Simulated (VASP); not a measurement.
# GeCN2 (R-3m) in VASP: further runs

Runs on GeCN2. Level: PBEsol. Tasks: single point.

Everything below comes from runs of VASP 6.6.1. Logs are shortened: lines on timing, memory, paths and dates and some standing lists are left out, and cuts for length are marked.

## (1) The cell of the first run

It takes space group R-3m (No. 166, trigonal). The conventional cell has a = 3.588 Å, b = 3.588 Å, c = 15.061 Å, α = 90.00°, β = 90.00°, γ = 120.00°. Within 3.3 Å of Ge (site symmetry -3m) lie 6 N at 2.42 Å and 6 C at 3.25 Å. C (site symmetry -3m) has 2 N at 1.26 Å within 1.7 Å. Within 1.7 Å of N (site symmetry 3m) lie 1 C at 1.26 Å.

## (2) Single point, PBEsol

Contents of INCAR:

```
SYSTEM = GeCN2
PREC = Accurate
ENCUT = 600
EDIFF = 1E-6
ISMEAR = 0
SIGMA = 0.05
LREAL = .False.
LASPH = .True.
NELM = 120
ALGO = Normal
ISIF = 2
LWAVE = .False.
LCHARG = .False.
GGA = PS
NBANDS = 22
GGA_COMPAT = .False.
```

Contents of KPOINTS:

```
Automatic mesh
0
Gamma
  6 6 6
  0 0 0
```

Contents of POSCAR:

```
GeCN2
1.0
    1.7937903700      1.0356453500      5.0203963542
   -1.7937903700      1.0356453500      5.0203963542
    0.0000000000     -2.0712907100      5.0203963542
Ge C N
1 1 2
Direct
    0.0000000000      0.0000000000      0.0000000000
    0.5000000000      0.5000000000      0.5000000000
    0.4160956000      0.4160956000      0.4160956000
    0.5839044000      0.5839044000      0.5839044000
```

Potentials or basis: VASP PAW PBE potentials, release 64 (Ge_d, C, N).

Started as:

```
$ cat potpaw_PBE.64/Ge_d/POTCAR potpaw_PBE.64/C/POTCAR potpaw_PBE.64/N/POTCAR > POTCAR
$ mpirun -np 1 vasp_std > vasp.out
```

OUTCAR:

```text
SYSTEM = GeCN2
   PREC = Accurate
   ENCUT = 600
   EDIFF = 1E-6
   ISMEAR = 0
   LREAL = .False.
   LASPH = .True.
   NELM = 120
   ISIF = 2
   GGA = PS

 ion  position               nearest neighbor table
   1  0.000  0.000  0.000-
   2  0.500  0.500  0.500-   3 1.26   4 1.26
   3  0.416  0.416  0.416-   2 1.26
   4  0.584  0.584  0.584-   2 1.26

  LATTYP: Found a trigonal (rhomboedric) cell.
 ALAT       =     5.4308953899
 COS(alpha) =     0.7818121830

  Lattice vectors:

 A1 = (   1.7937903700,   1.0356453500,   5.0203963542)
 A2 = (  -1.7937903700,   1.0356453500,   5.0203963542)
 A3 = (   0.0000000000,  -2.0712907100,   5.0203963542)

Analysis of symmetry for initial positions (statically):
=====================================================================
 Subroutine PRICEL returns:
 Original cell was already a primitive cell.

 Routine SETGRP: Setting up the symmetry group for a
 trigonal (rhombohedral) supercell.

 Subroutine GETGRP returns: Found 12 space group operations
 (whereof 12 operations were pure point group operations)
 out of a pool of 12 trial point group operations.

The static configuration has the point symmetry D_3d.

Analysis of symmetry for dynamics (positions and initial velocities):
=====================================================================
 Subroutine PRICEL returns:
 Original cell was already a primitive cell.

 Routine SETGRP: Setting up the symmetry group for a
 trigonal (rhombohedral) supercell.

 Subroutine GETGRP returns: Found 12 space group operations
 (whereof 12 operations were pure point group operations)
 out of a pool of 12 trial point group operations.

The dynamic configuration has the point symmetry D_3d.

 Subroutine INISYM returns: Found 12 space group operations
 (whereof 12 operations are pure point group operations),
 and found     1 'primitive' translations

----------------------------------------------------------------------------------------

                                     Primitive cell

  volume of cell :      55.9593

  direct lattice vectors                    reciprocal lattice vectors
     1.793790370  1.035645350  5.020396354     0.278739371  0.160930251  0.066395820
    -1.793790370  1.035645350  5.020396354    -0.278739371  0.160930251  0.066395820
     0.000000000 -2.071290710  5.020396354     0.000000000 -0.321860502  0.066395820

  length of vectors
     5.430895390  5.430895390  5.430895392     0.328637472  0.328637472  0.328637471

  position of ions in fractional coordinates (direct lattice)
     0.000000000  0.000000000  0.000000000
     0.500000000  0.500000000  0.500000000
     0.416095600  0.416095600  0.416095600
     0.583904400  0.583904400  0.583904400

  ion indices of the primitive-cell ions
   primitive index   ion index
                 1           1
                 2           2
                 3           3
                 4           4

----------------------------------------------------------------------------------------

 KPOINTS: Automatic mesh

Automatic generation of k-mesh.
 Grid dimensions read from file:
 generate k-points for:    6    6    6

 Generating k-lattice:

  Cartesian coordinates                     Fractional coordinates (reciprocal lattice)
     0.046456562  0.026821709  0.011065970     0.166666667  0.000000000 -0.000000000
    -0.046456562  0.026821709  0.011065970     0.000000000  0.166666667 -0.000000000
     0.000000000 -0.053643417  0.011065970     0.000000000  0.000000000  0.166666667

  Length of vectors
     0.054772912  0.054772912  0.054772912

  Shift w.r.t. Gamma in fractional coordinates (k-lattice)
     0.000000000  0.000000000  0.000000000

 Subroutine IBZKPT returns following result:
 ===========================================

 Found     32 irreducible k-points:

 Following reciprocal coordinates:
            Coordinates               Weight
  0.000000  0.000000  0.000000      1.000000
  0.166667 -0.000000  0.000000      6.000000
  0.333333  0.000000  0.000000      6.000000
  0.500000  0.000000  0.000000      3.000000
  0.166667  0.166667  0.000000      6.000000
  0.333333  0.166667  0.000000     12.000000
[... 16 lines left out ...]
  0.500000  0.500000  0.166667      6.000000
 -0.333333  0.500000  0.166667     12.000000
 [... further k-points ...]
   k-points           NKPTS =     32   k-points in BZ     NKDIM =     32   number of bands    NBANDS=     22
   number of dos      NEDOS =    301   number of ions     NIONS =      4
   total plane-waves  NPLWV = 110592
   dimension x,y,z NGX =    48 NGY =   48 NGZ =   48
   dimension x,y,z NGXF=    96 NGYF=   96 NGZF=   96
   ions per type =               1   1   2
   NGX,Y,Z   is equivalent  to a cutoff of  14.69, 14.69, 14.69 a.u.
   NGXF,Y,Z  is equivalent  to a cutoff of  29.39, 29.39, 29.39 a.u.
 SYSTEM =  GeCN2
   PREC   = accura    normal or accurate (medium, high low for compatibility)
   ISTART =      0    job   : 0-new  1-cont  2-samecut
   ICHARG =      2    charge: 1-file 2-atom 10-const
   ISPIN  =      1    spin polarized calculation?
   LNONCOLLINEAR =      F non collinear calculations
   LSORBIT =      F    spin-orbit coupling
   LASPH  =      T    aspherical Exc in radial PAW
   ENCUT  =  600.0 eV  44.10 Ry    6.64 a.u.  10.85 10.85 10.85*2*pi/ulx,y,z
   NELM   =    120;   NELMIN=  2; NELMDL= -5     # of ELM steps
   EDIFF  = 0.1E-05   stopping-criterion for ELM
   LREAL  =      F    real-space projection
   EDIFFG = 0.1E-04   stopping-criterion for IOM
   NSW    =      0    number of steps for IOM
   IBRION =     -1    ionic relax: 0-MD 1-quasi-New 2-CG
   NFREE  =      0    steps in history (QN), initial steepest desc. (CG)
   ISIF   =      2    stress and relaxation
   ISYM   =      2    0-nonsym 1-usesym 2-fastsym
   POTIM  = 0.5000    time-step for ionic-motion
   TEBEG  =    0.0;   TEEND  =   0.0 temperature during run
   PSTRESS=    0.0 pullay stress
   NELECT =      28.0000    total number of electrons
   NUPDOWN=      -1.0000    fix difference up-down
   EMIN   =  10.00;   EMAX   =-10.00  energy-range for DOS
   EFERMI =   0.00;   METHOD = LEGACY
   ISMEAR =     0;   SIGMA  =   0.05  broadening in eV -4-tet -1-fermi 0-gaus
   EFERMI_NEDOS =   21; number of points for ismear=-14 and -15
   IALGO  =     38    algorithm
   IMIX   =      4    mixing-type and parameters
     AMIX     =   0.40;   BMIX     =  1.00
     AMIX_MAG =   1.60;   BMIX_MAG =  1.00
  volume/ion in A,a.u.               =      13.99        94.41
  Fermi-wavevector in a.u.,A,eV,Ry     =   1.299681  2.456041 22.982570  1.689171
  Thomas-Fermi vector in A             =   2.430929
   LORBIT       =      0    0 simple, 1 ext, 2 COOP (PROOUT), +10 PAW based schemes
   GGA     = PS    functional components
   LHFCALC =     F    Hartree Fock is set to
   AEXX    =    0.0000 exact exchange contribution
   IVDW    =     0    specifies the selected vdW correction
   LEPSILON=     F    determine dielectric tensor
   LRPA    =     F    only Hartree local field effects (RPA)
 non-spin polarized calculation
 Gauss-broadening in eV      SIGMA  =   0.05
  energy-cutoff  :      600.00
  volume of cell :       55.96
 maximum number of plane-waves:      1878
 NGX is ok and might be reduce to    48

 number of electron      28.0000001 magnetization

 Free energy of the ion-electron system (eV)
  ---------------------------------------------------
  ext. energy  EPLUGINS =         0.00000000
  ---------------------------------------------------
  free energy    TOTEN  =       -30.53024615 eV

  energy without entropy =      -30.53024615  energy(sigma->0) =      -30.53024615

 E-fermi :   3.5531     XC(G=0):  -9.8470

 val. band max:        3.2258098943   @ k =   0.5000   0.5000   0.1667
 cond. band min:       4.3024644599   @ k =   0.5000   0.5000   0.5000
 fundamental gap:      1.0766545656
 Fermi energy:         3.5531194293

 k-point     1 :       0.0000    0.0000    0.0000
  band No.  band energies     occupation
      1     -21.4267      2.00000
      2     -21.4251      2.00000
      3     -21.4251      2.00000
      4     -21.4132      2.00000
      5     -21.4132      2.00000
      6     -15.6682      2.00000
[... 14 lines left out ...]
     21      12.6320      0.00000
     22      13.9785      0.00000

 k-point     2 :       0.1667   -0.0000    0.0000
  band No.  band energies     occupation
      1     -21.4276      2.00000
      2     -21.4233      2.00000
      3     -21.4209      2.00000
      4     -21.4165      2.00000
      5     -21.4139      2.00000
      6     -15.5816      2.00000
[... 14 lines left out ...]
     21      11.9604      0.00000
     22      13.4144      0.00000

 k-point     3 :       0.3333    0.0000    0.0000
  band No.  band energies     occupation
      1     -21.4331      2.00000
      2     -21.4223      2.00000
      3     -21.4167      2.00000
      4     -21.4152      2.00000
      5     -21.4124      2.00000
      6     -15.4001      2.00000
[... 14 lines left out ...]
     21      11.4612      0.00000
     22      14.2664      0.00000

 k-point     4 :       0.5000    0.0000    0.0000
  band No.  band energies     occupation
      1     -21.4365      2.00000
      2     -21.4243      2.00000
      3     -21.4159      2.00000
      4     -21.4137      2.00000
      5     -21.4082      2.00000
      6     -15.3048      2.00000
[... 14 lines left out ...]
     21      12.6923      0.00000
     22      14.2675      0.00000

 k-point     5 :       0.1667    0.1667    0.0000
  band No.  band energies     occupation
      1     -21.4276      2.00000
      2     -21.4233      2.00000
      3     -21.4209      2.00000
      4     -21.4166      2.00000
      5     -21.4139      2.00000
      6     -15.5677      2.00000
[... 14 lines left out ...]
     21      11.8468      0.00000
     22      13.3674      0.00000

 k-point     6 :       0.3333    0.1667    0.0000
  band No.  band energies     occupation
      1     -21.4283      2.00000
      2     -21.4227      2.00000
      3     -21.4200      2.00000
      4     -21.4156      2.00000
      5     -21.4140      2.00000
      6     -15.4252      2.00000
[... 14 lines left out ...]
     21      11.6496      0.00000
     22      13.9123      0.00000

 k-point     7 :       0.5000    0.1667    0.0000
  band No.  band energies     occupation
      1     -21.4314      2.00000
      2     -21.4223      2.00000
      3     -21.4180      2.00000
      4     -21.4161      2.00000
      5     -21.4109      2.00000
      6     -15.2915      2.00000
[... 324 lines left out ...]
      6     -15.3618      2.00000
[... 14 lines left out ...]
     21      12.1362      0.00000
     22      13.9574      0.00000

 k-point    21 :      -0.3333    0.3333    0.1667
  band No.  band energies     occupation
      1     -21.4317      2.00000
      2     -21.4224      2.00000
      3     -21.4179      2.00000
      4     -21.4161      2.00000
      5     -21.4108      2.00000
      6     -15.2607      2.00000
[... 14 lines left out ...]
     21      12.7654      0.00000
     22      13.2474      0.00000

 k-point    22 :      -0.1667    0.3333    0.1667
  band No.  band energies     occupation
      1     -21.4316      2.00000
      2     -21.4224      2.00000
      3     -21.4180      2.00000
      4     -21.4161      2.00000
      5     -21.4109      2.00000
      6     -15.2930      2.00000
[... 14 lines left out ...]
     21      12.5165      0.00000
     22      14.0353      0.00000

 k-point    23 :       0.5000    0.5000    0.1667
  band No.  band energies     occupation
      1     -21.4335      2.00000
      2     -21.4227      2.00000
      3     -21.4166      2.00000
      4     -21.4151      2.00000
      5     -21.4124      2.00000
      6     -15.3070      2.00000
[... 14 lines left out ...]
     21      12.0131      0.00000
     22      14.6933      0.00000

 k-point    24 :      -0.3333    0.5000    0.1667
  band No.  band energies     occupation
      1     -21.4320      2.00000
      2     -21.4226      2.00000
      3     -21.4179      2.00000
      4     -21.4161      2.00000
      5     -21.4108      2.00000
      6     -15.2455      2.00000
[... 14 lines left out ...]
     21      12.5270      0.00000
     22      13.8384      0.00000

 [... further k-points ...]

------------------------ aborting loop because EDIFF is reached ----------------------------------------

  FORCE on cell =-STRESS in cart. coord.  units (eV):
  Direction    XX          YY          ZZ          XY          YZ          ZX
  --------------------------------------------------------------------------------------
  -------------------------------------------------------------------------------------
  Total       -1.3964465     -1.3964465     -6.1816531     -0.0000000      0.0000000      0.0000000
  in kB      -39.9818506    -39.9818507   -176.9877485     -0.0000000      0.0000001      0.0000000
  external PRESSURE =     -85.6504833 kB  Pullay stress =       0.0000000 kB

 VOLUME and BASIS-vectors are now :
 -----------------------------------------------------------------------------
  energy-cutoff  :      600.00
  volume of cell :       55.96
      direct lattice vectors                 reciprocal lattice vectors
     1.793790370  1.035645350  5.020396354     0.278739371  0.160930251  0.066395820
    -1.793790370  1.035645350  5.020396354    -0.278739371  0.160930251  0.066395820
     0.000000000 -2.071290710  5.020396354     0.000000000 -0.321860502  0.066395820

 POSITION                                       TOTAL-FORCE (eV/Angst)
 -----------------------------------------------------------------------------------
      0.00000      0.00000      0.00000         0.000000      0.000000      0.000000
      0.00000     -0.00000      7.53059         0.000000      0.000000     -0.000000
      0.00000     -0.00000      6.26689         0.000000     -0.000000      1.487989
      0.00000     -0.00000      8.79429         0.000000      0.000000     -1.487989
 -----------------------------------------------------------------------------------
    total drift:                                0.000000      0.000000     -0.000000

  FREE ENERGIE OF THE ION-ELECTRON SYSTEM (eV)
  ---------------------------------------------------
  free  energy   TOTEN  =       -30.5302461451 eV

  energy  without entropy=      -30.5302461451  energy(sigma->0) =      -30.53024615
```

Run time: 84 s. Hardware: 1 thread of Intel Xeon 8481C, shared host; peak memory 0.35 GiB.

What came out:

```yaml
Free_energy: -30.5302 eV
Pressure: -8.6 GPa
Largest_force: 1.488 eV/Å
Band_gap_on_the_k_mesh: 1.08 eV (least direct gap 1.94 eV)
```

Forces on the atoms (eV/Å):
```
Ge   0.000  0.000  0.000
C    0.000  0.000  0.000
N    0.000  0.000  1.488
N    0.000  0.000 -1.488
```

Stress tensor (GPa, compression positive):
```
 -4.00   0.00   0.00
  0.00  -4.00   0.00
  0.00   0.00 -17.70
```

Levels at points of the mesh, in eV from the valence-band top:
```tsv
k point	band 12	band 13	band 14	band 15	band 16	band 17
(0.00, 0.00, 0.00)	-2.19	-1.79	-1.79	2.49	3.20	3.20
(0.50, 0.00, 0.00)	-3.85	-3.25	-3.09	2.73	4.81	5.07
(0.50, 0.50, 0.00)	-5.56	-1.68	-0.02	1.91	1.96	3.89
(0.50, 0.50, 0.50)	-1.89	-1.89	-1.13	1.08	4.75	4.75
```

Caveat: the stress differs along the axes, from -18 to -4 GPa; the PAW data sets were made with another functional, which shifts forces and pressure a little. A k mesh can miss the band edges.

## (3) Single point, PBEsol

This run uses another cell than the first one, of 13.85 Å³/atom.

Contents of INCAR:

```
ALGO     = Normal         # electronic algorithm
EDIFF    = 1E-6           # SCF threshold, eV
ENCUT    = 600            # plane-wave cutoff, eV
GGA      = PS             # functional
GGA_COMPAT= F            
ISIF     = 2              # what is computed and relaxed
ISMEAR   = 0              # smearing method
LASPH    = T              # aspherical terms in the spheres
LCHARG   = F              # write CHGCAR
LREAL    = F              # projectors in reciprocal space
LWAVE    = F              # write WAVECAR
NBANDS   = 22             # bands
NELM     = 120            # most SCF steps
PREC     = Accurate       # precision mode
SIGMA    = 0.05           # smearing width, eV
```

Contents of KPOINTS:

```
k-points
0
Gamma
  6 6 6
```

Contents of POSCAR:

```
GeCN2
1.0
    1.7937903700      1.0356453500      4.9711767821
   -1.7937903700      1.0356453500      4.9711767821
    0.0000000000     -2.0712907100      4.9711767821
Ge C N
1 1 2
Direct
    0.0000000000      0.0000000000      0.0000000000
    0.5000000000      0.5000000000      0.5000000000
    0.4160956000      0.4160956000      0.4160956000
    0.5839044000      0.5839044000      0.5839044000
```

Potentials or basis: VASP PAW PBE potentials, release 64 (Ge_d, C, N).

Started as:

```
$ cat potpaw_PBE.64/Ge_d/POTCAR potpaw_PBE.64/C/POTCAR potpaw_PBE.64/N/POTCAR > POTCAR
$ mpirun -np 1 vasp_std > vasp.out
```

Run time: 91 s. Hardware: 1 thread of Intel Xeon (Emerald Rapids), shared host; peak memory 0.34 GiB.

It converged, with:

| Property | Result |
| --- | --- |
| Free energy | -30.5776 eV |
| Pressure | -6.0 GPa |
| Largest force | 0.691 eV/Å |
| Band gap on the k mesh | 1.00 eV (least direct gap 2.00 eV) |

Forces on the atoms (eV/Å):
```
Ge   0.000  0.000  0.000
C    0.000  0.000  0.000
N    0.000  0.000  0.691
N    0.000  0.000 -0.691
```

Stress tensor (GPa, compression positive):
```
 -3.76   0.00   0.00
  0.00  -3.76   0.00
  0.00   0.00 -10.54
```

Levels at points of the mesh, in eV from the valence-band top:
| k point | band 10 | band 11 | band 12 | band 13 | band 14 | band 15 | band 16 | band 17 | band 18 | band 19 |
| --- | --- | --- | --- | --- | --- | --- | --- | --- | --- | --- |
| (0.00, 0.00, 0.00) | -5.07 | -5.07 | -2.15 | -1.86 | -1.86 | 2.46 | 3.20 | 3.20 | 4.89 | 7.10 |
| (0.50, 0.00, 0.00) | -5.47 | -5.24 | -3.88 | -3.27 | -3.17 | 2.75 | 4.88 | 5.12 | 5.40 | 5.71 |
| (0.50, 0.50, 0.00) | -6.40 | -5.76 | -5.70 | -1.73 | -0.02 | 1.97 | 1.98 | 3.92 | 6.31 | 6.53 |
| (0.50, 0.50, 0.50) | -5.06 | -5.06 | -1.95 | -1.95 | -1.11 | 1.00 | 4.73 | 4.73 | 4.86 | 4.86 |

Caveat: the stress differs along the axes, from -11 to -4 GPa; the PAW data sets were made with another functional, which shifts forces and pressure a little.

(Part 1 of 2 ends here.)
